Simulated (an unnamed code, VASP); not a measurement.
# Fe: VASP beside the unnamed code

```
Fe
1.0
    -1.34982    1.34982    1.34982
     1.34982   -1.34982    1.34982
     1.34982    1.34982   -1.34982
Fe
1
Direct
  0.00000 0.00000 0.00000
```

Alike in both runs: task single point; functional LDA; k mesh 16 × 16 × 16; no spin polarisation.

|  | VASP | unnamed code |
| --- | --- | --- |
| version | VASP 6.6.1 | unnamed code |
| potentials or method | VASP PAW LDA potentials, release 64 (Fe), cutoff 600 eV | plane waves (420 eV) with PAW, scalar-relativistic |
| occupations | methfessel-paxton of order 1, width 0.2 eV | cold, width 0.2 eV |
| valence electrons in the cell | 8 | 16 |

```tsv
	VASP	unnamed code	unnamed code less VASP
pressure (GPa)	-1.5	-1.0	+0.48
```

LDA's correlation is that of Perdew and Zunger in VASP and of Perdew and Wang (1992) in the unnamed code. VASP's potentials hold 8 valence electrons a cell and the unnamed code's 16, so a difference there can come from the potentials and not from the codes.

Time and hardware:

- unnamed code: 0.62 s of wall time on 2 threads of an Arm Neoverse V2, started by `dft run input.yaml --threads 2 --pin off --max-ram 5120MiB --backend cpu --events-out ev --progress --plain --runs-dir out`.

Each time is that of a single run on a shared host, so it is rough. A time includes anything else that the run computed. The unnamed code was a development build. These times show the scale of the cost.
